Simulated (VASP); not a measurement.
Wanted: the native input for a VASP 6.6.1 run.

```
Task                   : single point
Functional             : PBE
Potentials or basis    : VASP PAW PBE potentials, release 64 (Ge_d, Cl)
Cutoff                 : 520 eV
k mesh                 : 7 × 5 × 1
Occupations            : gaussian, width 0.1 eV
Spin                   : no spin polarisation
Dipole correction      : yes
Further INCAR settings : ALGO = Normal; EDIFF = 1e-06; NBANDS = 54
```

The structure of Ge6Cl lies in POSCAR:

```
Ge6Cl
1.0
    4.0740542216      0.0000000000      0.0000000000
    0.0000000000      5.7615827340      0.0000000000
    0.0000000000      0.0000000000     19.5242196567
Ge Cl
6 1
Direct
    0.5000000000      0.0000000000      0.2048737450
    0.0000000000      0.2500000000      0.2048737450
    0.0000000000      0.5005156580      0.3087424243
    0.5000000000      0.7494843420      0.3087424243
    0.5000000000      0.0069199668      0.4109879830
    0.0000000000      0.2430800332      0.4109879830
    0.6666666667      0.6735866335      0.4777317084
```

One way to write it, as run:

INCAR

```
SYSTEM = Ge6Cl
PREC = Accurate ; ENCUT = 520
EDIFF = 1E-6 ; ISMEAR = 0
SIGMA = 0.1 ; LREAL = .False.
LASPH = .True. ; NELM = 100
ALGO = Normal ; ISIF = 2
LWAVE = .False. ; LCHARG = .False.
LDIPOL = .True. ; IDIPOL = 3
DIPOL = 0.5 0.5 0.332 ; GGA = PE
NBANDS = 54
```

KPOINTS

```
Automatic mesh
0
Gamma
  7 5 1
  0 0 0
```

Potentials or basis: VASP PAW PBE potentials, release 64 (Ge_d, Cl).

Launch:

```bash
$ cat potpaw_PBE.64/Ge_d/POTCAR potpaw_PBE.64/Cl/POTCAR > POTCAR
$ mpirun -np 1 vasp_std > vasp.out
```

It gave:

```
Largest force          : 1.142 eV/Å
Band gap on the k mesh : zero (an odd number of electrons rules out a gap without spin polarisation)
```

Caveat: an odd number of electrons without spin polarisation forces a metal; a magnetic or distorted state may lie lower.

It took 25 min on 1 thread of Intel Xeon 8259CL, with other jobs on the host, peak memory 0.69 GiB.
